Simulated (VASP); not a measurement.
# NaC8 in VASP: further runs

The runs below take NaC8 through single point, relaxation of cell and atoms, with PBE+D3(BJ).

Program: VASP 6.6.1. These are calculated values, not measurements. Logs are shortened: lines on timing, memory, paths and dates and some standing lists are left out, and cuts for length are marked.

### Step 1. The cell of the first run

It takes space group P6/mmm (No. 191, hexagonal). The conventional cell has a = 4.976 Å, b = 4.976 Å, c = 4.486 Å, α = 90.00°, β = 90.00°, γ = 120.00°. Na (site symmetry 6/mmm) has 12 C at 2.67 Å within 3.5 Å. C (site symmetry mm2) has 3 C at 1.43 to 1.44 Å within 1.9 Å. C (site symmetry -6m2) has 3 C at 1.43 Å within 1.9 Å.

### Step 2. Single point, PBE+D3(BJ)

Contents of INCAR:

```
ALGO = Normal
EDIFF = 1E-6
ENCUT = 520
GGA = PE
ISIF = 2
ISMEAR = 0
IVDW = 12
LASPH = T
LCHARG = T
LELF = T
LREAL = F
LVHAR = T
LWAVE = F
NBANDS = 30
NELM = 100
PREC = Accurate
SIGMA = 0.1
```

Contents of KPOINTS:

```
k-points
0
Gamma
  9 9 8
```

Contents of POSCAR:

```
NaC8
1.0
    4.9759645509      0.0000000000      0.0000000000
   -2.4879822755      4.3093117094      0.0000000000
    0.0000000000      0.0000000000      4.4859972348
Na C
1 8
Direct
    0.0000000000      0.0000000000      0.5000000000
    0.3346974444      0.1673487222      0.0000000000
    0.3333333333      0.6666666667      0.0000000000
    0.8326512778      0.1673487222      0.0000000000
    0.8326512778      0.6653025556      0.0000000000
    0.1673487222      0.3346974444      0.0000000000
    0.1673487222      0.8326512778      0.0000000000
    0.6666666667      0.3333333333      0.0000000000
    0.6653025556      0.8326512778      0.0000000000
```

Potentials or basis: VASP PAW PBE potentials, release 64 (Na_pv, C).

Command:

```
$ cat potpaw_PBE.64/Na_pv/POTCAR potpaw_PBE.64/C/POTCAR > POTCAR
$ mpirun -np 1 vasp_std > vasp.out
```

OUTCAR:

```text
EDIFF = 1E-6
   ENCUT = 520
   GGA = PE
   ISIF = 2
   ISMEAR = 0
   IVDW = 12
   LASPH = T
   LREAL = F
   NELM = 100
   PREC = Accurate
 IVDW          = 12

 ion  position               nearest neighbor table
   1  0.000  0.000  0.500-
   2  0.335  0.167  0.000-   8 1.43   7 1.44   6 1.44
   3  0.333  0.667  0.000-   7 1.43   9 1.43   6 1.43
   4  0.833  0.167  0.000-   8 1.43   6 1.44   9 1.44
   5  0.833  0.665  0.000-   8 1.43   7 1.44   9 1.44
   6  0.167  0.335  0.000-   3 1.43   4 1.44   2 1.44
   7  0.167  0.833  0.000-   3 1.43   5 1.44   2 1.44
   8  0.667  0.333  0.000-   4 1.43   2 1.43   5 1.43
   9  0.665  0.833  0.000-   3 1.43   4 1.44   5 1.44

  LATTYP: Found a hexagonal cell.
 ALAT       =     4.9759645509
 C/A-ratio  =     0.9015331980

  Lattice vectors:

 A1 = (   4.9759645509,   0.0000000000,   0.0000000000)
 A2 = (  -2.4879822755,   4.3093117094,   0.0000000000)
 A3 = (   0.0000000000,   0.0000000000,   4.4859972348)

Analysis of symmetry for initial positions (statically):
=====================================================================
 Subroutine PRICEL returns:
 Original cell was already a primitive cell.

 Routine SETGRP: Setting up the symmetry group for a
 hexagonal supercell.

 Subroutine GETGRP returns: Found 24 space group operations
 (whereof 24 operations were pure point group operations)
 out of a pool of 24 trial point group operations.

The static configuration has the point symmetry D_6h.

Analysis of symmetry for dynamics (positions and initial velocities):
=====================================================================
 Subroutine PRICEL returns:
 Original cell was already a primitive cell.

 Routine SETGRP: Setting up the symmetry group for a
 hexagonal supercell.

 Subroutine GETGRP returns: Found 24 space group operations
 (whereof 24 operations were pure point group operations)
 out of a pool of 24 trial point group operations.

The dynamic configuration has the point symmetry D_6h.

 Subroutine INISYM returns: Found 24 space group operations
 (whereof 24 operations are pure point group operations),
 and found     1 'primitive' translations

[... 110 lines left out ...]
   EDIFFG = 0.1E-04   stopping-criterion for IOM
   NSW    =      0    number of steps for IOM
   IBRION =     -1    ionic relax: 0-MD 1-quasi-New 2-CG
   NFREE  =      0    steps in history (QN), initial steepest desc. (CG)
   ISIF   =      2    stress and relaxation
   ISYM   =      2    0-nonsym 1-usesym 2-fastsym
   POTIM  = 0.5000    time-step for ionic-motion
   TEBEG  =    0.0;   TEEND  =   0.0 temperature during run
   PSTRESS=    0.0 pullay stress
   NELECT =      39.0000    total number of electrons
   NUPDOWN=      -1.0000    fix difference up-down
   EMIN   =  10.00;   EMAX   =-10.00  energy-range for DOS
   EFERMI =   0.00;   METHOD = LEGACY
   ISMEAR =     0;   SIGMA  =   0.10  broadening in eV -4-tet -1-fermi 0-gaus
   EFERMI_NEDOS =   21; number of points for ismear=-14 and -15
   IALGO  =     38    algorithm
   IMIX   =      4    mixing-type and parameters
     AMIX     =   0.40;   BMIX     =  1.00
     AMIX_MAG =   1.60;   BMIX_MAG =  1.00
  volume/ion in A,a.u.               =      10.69        72.13
  Fermi-wavevector in a.u.,A,eV,Ry     =   1.211662  2.289710 19.975064  1.468126
  Thomas-Fermi vector in A             =   2.347171
   LORBIT       =      0    0 simple, 1 ext, 2 COOP (PROOUT), +10 PAW based schemes
   GGA     = PE    functional components
   LHFCALC =     F    Hartree Fock is set to
   AEXX    =    0.0000 exact exchange contribution
   IVDW    =    12    specifies the selected vdW correction
   LEPSILON=     F    determine dielectric tensor
   LRPA    =     F    only Hartree local field effects (RPA)
 non-spin polarized calculation
 Gauss-broadening in eV      SIGMA  =   0.10
  energy-cutoff  :      520.00
  volume of cell :       96.19
 maximum number of plane-waves:      2607
 NGX is ok and might be reduce to    40

 number of electron      39.0000002 magnetization

 Free energy of the ion-electron system (eV)
  ---------------------------------------------------
  ext. energy  EPLUGINS =         0.00000000
  ---------------------------------------------------
  free energy    TOTEN  =       -74.94218241 eV

  energy without entropy =      -74.92885051  energy(sigma->0) =      -74.93551646

 E-fermi :   5.1895     XC(G=0):  -9.2080

 val. band max:        5.1825479648   @ k =   0.1111   0.0000   0.3750
 cond. band min:       5.2146176485   @ k =   0.0000   0.0000   0.2500
 fundamental gap:      0.0320696837
 Fermi energy:         5.1895168315

 k-point     1 :       0.0000    0.0000    0.0000
  band No.  band energies     occupation
      1     -20.7601      2.00000
      2     -20.7601      2.00000
      3     -20.7563      2.00000
      4     -15.4827      2.00000
      5     -10.3342      2.00000
      6     -10.3342      2.00000
[... 781 lines left out ...]
     29      13.5968      0.00000
     30      14.3913      0.00000

 [... further k-points ...]

------------------------ aborting loop because EDIFF is reached ----------------------------------------

 Edisp (eV)   -1.17259

 E8    (eV) :    -0.3890

  FORCE on cell =-STRESS in cart. coord.  units (eV):
  Direction    XX          YY          ZZ          XY          YZ          ZX
  --------------------------------------------------------------------------------------
  -------------------------------------------------------------------------------------
  Total       0.14865     0.14865    -0.06085    -0.00000     0.00000    -0.00000
  in kB       2.47592     2.47592    -1.01346    -0.00000     0.00000    -0.00000
  external pressure =        1.31 kB  Pullay stress =        0.00 kB

 VOLUME and BASIS-vectors are now :
 -----------------------------------------------------------------------------
  energy-cutoff  :      520.00
  volume of cell :       96.19
      direct lattice vectors                 reciprocal lattice vectors
     4.975964551  0.000000000  0.000000000     0.200966062  0.116027810  0.000000000
    -2.487982275  4.309311709  0.000000000     0.000000000  0.232055620  0.000000000
     0.000000000  0.000000000  4.485997235     0.000000000  0.000000000  0.222915875

 POSITION                                       TOTAL-FORCE (eV/Angst)
 -----------------------------------------------------------------------------------
      0.00000      0.00000      2.24300        -0.000000      0.000000     -0.000000
      1.24908      0.72116      0.00000         0.001094      0.000632     -0.000000
     -0.00000      2.87287      0.00000         0.000000      0.000000     -0.000000
      3.72688      0.72116      0.00000        -0.001094      0.000632     -0.000000
      2.48798      2.86700      0.00000         0.000000     -0.001263     -0.000000
     -0.00000      1.44232      0.00000        -0.000000      0.001263      0.000000
     -1.23890      3.58815      0.00000         0.001094     -0.000632     -0.000000
      2.48798      1.43644      0.00000        -0.000000     -0.000000     -0.000000
      1.23890      3.58815      0.00000        -0.001094     -0.000632     -0.000000
 -----------------------------------------------------------------------------------
    total drift:                                0.000000     -0.000000      0.000000

  FREE ENERGIE OF THE ION-ELECTRON SYSTEM (eV)
  ---------------------------------------------------
  free  energy   TOTEN  =       -76.1147718170 eV

  energy  without entropy=      -76.1014399191  energy(sigma->0) =      -76.10810587
```

OSZICAR:

```text
N       E                     dE             d eps       ncg     rms          rms(c)
DAV:   1     0.271930124710E+03    0.27193E+03   -0.18654E+04  3608   0.128E+03
DAV:   2    -0.530109952236E+02   -0.32494E+03   -0.30564E+03  4078   0.331E+02
DAV:   3    -0.800563644093E+02   -0.27045E+02   -0.26625E+02  4562   0.101E+02
DAV:   4    -0.807608113772E+02   -0.70445E+00   -0.70019E+00  4690   0.170E+01
DAV:   5    -0.807822435911E+02   -0.21432E-01   -0.21403E-01  5224   0.285E+00    0.124E+01
DAV:   6    -0.763259722266E+02    0.44563E+01   -0.42310E+00  4280   0.118E+01    0.717E+00
DAV:   7    -0.749055700939E+02    0.14204E+01   -0.50779E+00  4448   0.102E+01    0.225E+00
DAV:   8    -0.749395656218E+02   -0.33996E-01   -0.17022E-01  4054   0.233E+00    0.360E-01
DAV:   9    -0.749400647364E+02   -0.49911E-03   -0.16322E-02  4444   0.708E-01    0.182E-01
DAV:  10    -0.749418996503E+02   -0.18349E-02   -0.17560E-03  4230   0.244E-01    0.483E-02
DAV:  11    -0.749421678106E+02   -0.26816E-03   -0.44480E-04  4280   0.107E-01    0.174E-02
DAV:  12    -0.749421819040E+02   -0.14093E-04   -0.65508E-05  4484   0.401E-02    0.791E-03
DAV:  13    -0.749421824103E+02   -0.50630E-06   -0.70403E-06  4412   0.161E-02
   1 F= -.76114772E+02 E0= -.76108106E+02  d E =-.133319E-01
```

stdout:

```text
POSCAR found type information on POSCAR NaC
 POSCAR found :  2 types and       9 ions
 scaLAPACK will be used
 LDA part: xc-table for (Slater+PW92), standard interpolation
 POSCAR, INCAR and KPOINTS ok, starting setup
 FFT: planning ... GRIDC
 FFT: planning ... GRID_SOFT
 FFT: planning ... GRID
 WAVECAR not read
 entering main loop
```

Run time: 81 s. Hardware: 1 thread of Intel Xeon 6975P-C (Granite Rapids), shared host; peak memory 0.3 GiB.

Results:

| Item | Value |
| --- | --- |
| Free energy | -76.1148 eV |
| Pressure | 0.1 GPa |
| Band gap on the k mesh | zero (an odd number of electrons rules out a gap without spin polarisation) |
| Dispersion energy per atom | -0.130 eV |

Levels at points of the mesh, in eV from the Fermi level:
```
           k point  band 16  band 17  band 18  band 19  band 20  band 21  band 22  band 23
(0.00, 0.00, 0.00)    -4.26    -3.96    -3.96    -3.56     0.15     0.22     0.22     0.26
(0.00, 0.00, 0.50)    -4.26    -4.15    -4.15    -3.80    -0.27    -0.27    -0.19     3.15
```

Caveat: an odd number of electrons without spin polarisation forces a metal; a magnetic or distorted state may lie lower.

### Step 3. Relaxation of cell and atoms, PBE+D3(BJ)

This run uses another cell than the first one, of 10.66 Å³/atom.

Contents of INCAR:

```
ALGO     = Normal         # electronic algorithm
EDIFF    = 1E-6           # SCF threshold, eV
EDIFFG   = -0.01          # ionic threshold
ENCUT    = 600            # plane-wave cutoff, eV
GGA      = PE             # functional
IBRION   = 2              # ionic algorithm
ISIF     = 3              # what is computed and relaxed
ISMEAR   = 0              # smearing method
IVDW     = 12             # dispersion correction
LASPH    = True           # aspherical terms in the spheres
LCHARG   = False          # write CHGCAR
LREAL    = False          # projectors in reciprocal space
LWAVE    = False          # write WAVECAR
NELM     = 100            # most SCF steps
NSW      = 100            # ionic steps
PREC     = Accurate       # precision mode
SIGMA    = 0.1            # smearing width, eV
```

KPOINTS is that of step 2.

Contents of POSCAR:

```
NaC8
1.0
    4.9770354186      0.0000000000      0.0000000000
   -2.4885177093      4.3102391081      0.0000000000
    0.0000000000      0.0000000000      4.4733287909
Na C
1 8
Direct
    0.0000000000      0.0000000000      0.5000000000
    0.3346764184      0.1673382092      0.0000000000
    0.3333333333      0.6666666667      0.0000000000
    0.8326617908      0.1673382092      0.0000000000
    0.8326617908      0.6653235816      0.0000000000
    0.1673382092      0.3346764184      0.0000000000
    0.1673382092      0.8326617908      0.0000000000
    0.6666666667      0.3333333333      0.0000000000
    0.6653235816      0.8326617908      0.0000000000
```

Potentials or basis: VASP PAW PBE potentials, release 64 (Na_pv, C).

Command:

```
$ cat potpaw_PBE.64/Na_pv/POTCAR potpaw_PBE.64/C/POTCAR > POTCAR
$ mpirun -np 1 vasp_std > vasp.out
```

Run time: 2.7 min. Hardware: 1 thread of Intel Xeon 6975P-C (Granite Rapids), shared host; peak memory 0.31 GiB.

It converged, with:

| Quantity | Value |
| --- | --- |
| Free energy | -76.1341 eV |
| Relaxed volume | 10.65 Å³/atom |
| Relaxed cell | a = 4.975 Å, b = 4.975 Å, c = 4.470 Å, α = 90.00°, β = 90.00°, γ = 120.00° |
| Space group after relaxing (to 0.1 Å) | P6/mmm (No. 191) |
| Energy gained by relaxing | 0.0 meV/atom |
| Ionic steps | 4 |
| Pressure after relaxing | 0.0 GPa |
| Largest force after relaxing | 0.005 eV/Å |
| Band gap on the k mesh | zero (an odd number of electrons rules out a gap without spin polarisation) |
| Dispersion energy per atom | -0.131 eV |

Forces in eV/Å, atoms in the order of the input:
```
Na   0.000  0.000  0.000
C    0.004  0.003  0.000
C    0.000  0.000  0.000
C   -0.004  0.003  0.000
C    0.000 -0.005  0.000
C    0.000  0.005  0.000
C    0.004 -0.003  0.000
C    0.000  0.000  0.000
C   -0.004 -0.003  0.000
```

Stress tensor (GPa, compression positive):
```
 0.08  0.00  0.00
 0.00  0.08  0.00
 0.00  0.00 -0.09
```

Step by step:
```
step  energy change (eV)  largest force (eV/Å)  pressure (GPa)  volume (Å³)
   1              0.0000                0.0124           -0.27        95.96
   2              0.0002                0.0321            0.41        95.72
   3             -0.0001                0.0040           -0.04        95.87
   4             -0.0001                0.0050            0.02        95.82
```

Final structure:
```cif
data_structure
_symmetry_space_group_name_H-M 'P 1'
_symmetry_Int_Tables_number 1
_cell_length_a 4.9749
_cell_length_b 4.9749
_cell_length_c 4.4704
_cell_angle_alpha 90.000
_cell_angle_beta 90.000
_cell_angle_gamma 120.000
_cell_volume 95.82
loop_
_atom_site_label
_atom_site_type_symbol
_atom_site_fract_x
_atom_site_fract_y
_atom_site_fract_z
_atom_site_occupancy
Na1 Na 0.00000 0.00000 0.50000 1
C1 C 0.33470 0.16735 0.00000 1
C2 C 0.33333 0.66667 0.00000 1
C3 C 0.83265 0.16735 0.00000 1
C4 C 0.83265 0.66530 0.00000 1
C5 C 0.16735 0.33470 0.00000 1
C6 C 0.16735 0.83265 0.00000 1
C7 C 0.66667 0.33333 0.00000 1
C8 C 0.66530 0.83265 0.00000 1
```

Levels at points of the mesh, in eV from the Fermi level:
```csv
k point,band 17,band 18,band 19,band 20,band 21,band 22
"(0.00, 0.00, 0.00)",-3.96,-3.96,-3.55,0.18,0.22,0.22
"(0.00, 0.00, 0.50)",-4.15,-4.15,-3.80,-0.28,-0.28,-0.19
```

Caveat: an odd number of electrons without spin polarisation forces a metal; a magnetic or distorted state may lie lower.

### Step 4. Single point, PBE+D3(BJ)

This run uses another cell than the first one, of 10.75 Å³/atom.

Contents of INCAR:

```
PREC     = Accurate       # precision mode
ENCUT    = 520            # plane-wave cutoff, eV
EDIFF    = 1E-6           # SCF threshold, eV
ISMEAR   = 0              # smearing method
SIGMA    = 0.2            # smearing width, eV
LREAL    = F              # projectors in reciprocal space
LASPH    = T              # aspherical terms in the spheres
NELM     = 60             # most SCF steps
ALGO     = Normal         # electronic algorithm
ISIF     = 2              # what is computed and relaxed
LWAVE    = F              # write WAVECAR
LCHARG   = F              # write CHGCAR
GGA      = PE             # functional
IVDW     = 12             # dispersion correction
NBANDS   = 30             # bands
```

Contents of KPOINTS:

```
regular mesh
0
Gamma
  6 6 6
```

Contents of POSCAR:

```
NaC8
1.0
   -0.0066362018      0.0141484350      4.5079695554
    4.9778224098     -0.0002553587     -0.0076150812
   -2.4891793424      4.3108666760      0.0177071276
Na C
1 8
Direct
    0.4999806666     -0.0001156946     -0.0002302363
    0.0000072201      0.3346486811      0.1673457130
   -0.0000032582      0.3333466379      0.6666914428
   -0.0001931086      0.8326968490      0.1673519550
    0.0001977177      0.8326944169      0.6653901651
   -0.0002183463      0.1673353560      0.3346652608
    0.0002065010      0.1673325863      0.8327076744
   -0.0000018750      0.6666804818      0.3333630537
    0.0000244827      0.6653806856      0.8327149713
```

Command:

```
$ cat potpaw_PBE.64/Na_pv/POTCAR potpaw_PBE.64/C/POTCAR > POTCAR
$ mpirun -np 1 vasp_std > vasp.out
```

Run time: 9.6 min. Hardware: 1 thread of Intel Xeon 8481C, shared host; peak memory 0.39 GiB.

The run converged. Its results:

* Free energy: -76.1417 eV
* Pressure: 0.0 GPa
* Largest force: 0.004 eV/Å
* Band gap on the k mesh: zero (an odd number of electrons rules out a gap without spin polarisation)
* Dispersion energy per atom: -0.130 eV

Forces on the atoms (eV/Å):
```
Na   0.000  0.001  0.001
C    0.002  0.002 -0.001
C   -0.001  0.001  0.000
C   -0.003  0.001  0.000
C   -0.001 -0.002  0.001
C    0.000  0.002  0.001
C    0.004 -0.002 -0.001
C    0.001 -0.001  0.000
C   -0.002 -0.002 -0.001
```

Stress tensor (GPa, compression positive):
```
 0.12  0.04  0.02
 0.04  0.15 -0.05
 0.02 -0.05 -0.23
```

Levels at points of the mesh, in eV from the Fermi level:
```
           k point  band 16  band 17  band 18  band 19  band 20  band 21  band 22  band 23
(0.00, 0.00, 0.00)    -4.13    -3.83    -3.83    -3.43     0.23     0.34     0.34     0.37
(0.50, 0.00, 0.00)    -4.13    -4.02    -4.02    -3.67    -0.14    -0.14    -0.07     3.19
(0.00, 0.50, 0.00)    -6.10    -6.10    -4.17    -3.91     1.37     1.42     2.13     2.20
(0.50, 0.50, 0.00)    -6.10    -6.10    -4.42    -4.24     1.12     1.28     4.86     4.87
(0.00, 0.00, 0.50)    -6.10    -6.10    -4.17    -3.91     1.37     1.42     2.13     2.20
(0.50, 0.00, 0.50)    -6.10    -6.10    -4.42    -4.24     1.12     1.28     4.86     4.87
(0.00, 0.50, 0.50)    -6.10    -6.10    -4.17    -3.91     1.37     1.42     2.13     2.20
(0.50, 0.50, 0.50)    -6.10    -6.10    -4.42    -4.24     1.12     1.28     4.86     4.87
```

Caveat: an odd number of electrons without spin polarisation forces a metal; a magnetic or distorted state may lie lower.

### Step 5. Summary

```tsv
task	cell	k mesh	cutoff (eV)	smearing	gap on the mesh (eV)	pressure (GPa)
single point	a = 4.976, b = 4.976, c = 4.486 Å, angles 90.0, 90.0, 120.0°, 9 atoms, atomic positions A	9 × 9 × 8	520	gaussian 0.1 eV	none	0.1
relaxation of cell and atoms	relaxed from a = 4.977, b = 4.977, c = 4.473 Å, angles 90.0, 90.0, 120.0°, 9 atoms, atomic positions A	9 × 9 × 8	600	gaussian 0.1 eV	none	0.0
single point	a = 4.508, b = 4.978, c = 4.978 Å, angles 120.0, 89.6, 90.2°, 9 atoms, atomic positions B	6 × 6 × 6	520	gaussian 0.2 eV	none	0.0
```

Alike in all rows: level PBE+D3(BJ); potentials or basis VASP PAW PBE potentials, release 64 (Na_pv, C); no spin polarisation.

Caveats: an odd number of electrons without spin polarisation forces a metal; a magnetic or distorted state may lie lower.

Total energies depend on the potentials used, so only differences within one code and one set of settings carry meaning.

The gap in the log of VASP goes by the Fermi energy; the results here count the filled bands.